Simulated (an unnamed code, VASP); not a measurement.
## Two plane-wave programs on ScAl

The input INCAR:

```
PREC = Accurate ; ENCUT = 520
EDIFF = 1E-7 ; ISMEAR = 0
SIGMA = 0.15 ; LREAL = False
LASPH = True ; NELM = 100
ALGO = Fast ; ISIF = 2
LWAVE = False ; LCHARG = True
GGA = PS ; LELF = True
LVHAR = True ; NBANDS = 14
```

The input KPOINTS:

```
Automatic mesh
0
Gamma
  14 14 14
```

File POSCAR:

```
ScAl
1.0
    3.5388664185      0.0000000000      0.0000000000
    0.0000000000      3.5388664185      0.0000000000
    0.0000000000      0.0000000000      3.5388664185
Sc Al
1 1
Direct
    0.5000000000      0.5000000000      0.5000000000
    0.0000000000      0.0000000000      0.0000000000
```

Input for the unnamed code:

```yaml
crystal:
  lattice:
    - [3.5388664185, 0.0, 0.0]
    - [0.0, 3.5388664185, 0.0]
    - [0.0, 0.0, 3.5388664185]
  atoms:
    - { symbol: Sc, position: [0.5, 0.5, 0.5] }
    - { symbol: Al, position: [0.0, 0.0, 0.0] }
basis:
  ecutwfc: 420
kpoints:
  mp_grid: { grid: [14, 14, 14] }
hamiltonian:
  xc: pbesol
scf:
  occupations: { method: gaussian, width: 0.15 }
output:
  forces: true
  stress: true
  eigenvalues: true
```

Change from the starting cell: strain +0.050 along x and y, +0.050 along z, atoms carried along.

Alike in both runs: task single point; functional PBEsol; k mesh 14 × 14 × 14; occupations gaussian, width 0.15 eV; no spin polarisation.

|  | VASP | unnamed code |
| --- | --- | --- |
| version | VASP 6.6.1 | unnamed code |
| potentials or method | VASP PAW PBE potentials, release 64 (Sc_sv, Al) | scalar-relativistic, plane waves, PAW |
| plane-wave cutoff (eV) | 520 | 420 |
| valence electrons in the cell | 14 | 14 |

|  | VASP | unnamed code | unnamed code less VASP |
| --- | --- | --- | --- |
| gap on the k mesh at the Fermi level (eV) | none | none | - |
| pressure (GPa) | -9.7 | -9.8 | -0.08 |

VASP's potentials were made for PBE, not for PBEsol. A gap of «none» marks a metal or a gap that the smearing closes.

How long it took:

- unnamed code: 7.5 s of wall time on 1 thread of an Intel Xeon at 2.5 GHz (Skylake/Cascade Lake), started by `dft run input.yaml --threads 1 --pin off --max-ram 2560MiB --backend cpu --events-out ev --progress --plain --runs-dir out`.

Each time is that of a single run on a shared host, so it is rough. A time includes anything else that the run computed. The unnamed code was a development build. These times show the scale of the cost.
